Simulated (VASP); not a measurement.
**K: relaxation of cell and atoms with LDA**

The system is K.

```
K
1.0
    -2.61250    2.61250    2.61250
     2.61250   -2.61250    2.61250
     2.61250    2.61250   -2.61250
K
1
Direct
  0.00000 0.00000 0.00000
```

* Program: VASP 6.6.1
* Task: relaxation of cell and atoms
* Functional: LDA
* Potentials or basis: VASP PAW LDA potentials, release 64 (K_sv)
* Cutoff: 500 eV
* k mesh: 6 × 6 × 6
* Occupations: methfessel-paxton, width 0.05 eV
* Spin: no spin polarisation
* Dipole correction: no
* Further INCAR settings: ALGO = Normal; EDIFF = 1e-07; IBRION = 2; EDIFFG = -0.03; NSW = 80; ISIF = 3

The relaxed volume is 65.05 Å³/atom and the relaxed cell is a = 4.388 Å, b = 4.388 Å, c = 4.388 Å, α = 109.47°, β = 109.47°, γ = 109.47°. The space group after relaxing (to 0.1 Å) is Im-3m (No. 229), the energy gained by relaxing is 8.7 meV/atom and the ionic steps are 3. The pressure after relaxing is 0.0 GPa. The band gap on the k mesh is zero (an odd number of electrons rules out a gap without spin polarisation).

The path:
| step | energy change (eV) | largest force (eV/Å) | pressure (GPa) | volume (Å³) |
| --- | --- | --- | --- | --- |
| 1 | 0.0000 | 0.0000 | -0.37 | 71.32 |
| 2 | -0.0036 | 0.0000 | -0.30 | 69.62 |
| 3 | -0.0087 | 0.0000 | -0.04 | 65.05 |

Final structure:
```yaml
crystal:
  lattice:
    - [-2.53354, 2.53354, 2.53354]
    - [2.53354, -2.53354, 2.53354]
    - [2.53354, 2.53354, -2.53354]
  atoms:
    - { symbol: K, position: [0.00000, 0.00000, 0.00000] }
```

Levels at points of the mesh, in eV from the Fermi level:
| k point | band 1 | band 2 | band 3 | band 4 | band 5 | band 6 | band 7 | band 8 |
| --- | --- | --- | --- | --- | --- | --- | --- | --- |
| (0.00, 0.00, 0.00) | -31.78 | -15.45 | -15.45 | -15.45 | -2.38 | 4.24 | 4.24 | 4.24 |
| (0.50, 0.00, 0.00) | -31.77 | -15.55 | -15.48 | -15.45 | 0.36 | 0.77 | 3.08 | 4.96 |
| (0.50, 0.50, 0.50) | -31.76 | -15.52 | -15.52 | -15.52 | 1.57 | 1.57 | 3.77 | 3.77 |

Run time: 25 s on 1 thread of Intel Xeon 8481C, with other jobs on the host, peak memory 0.17 GiB.

LDA usually gives volumes a few per cent too small. Zero-point motion and thermal expansion aren't in these numbers.
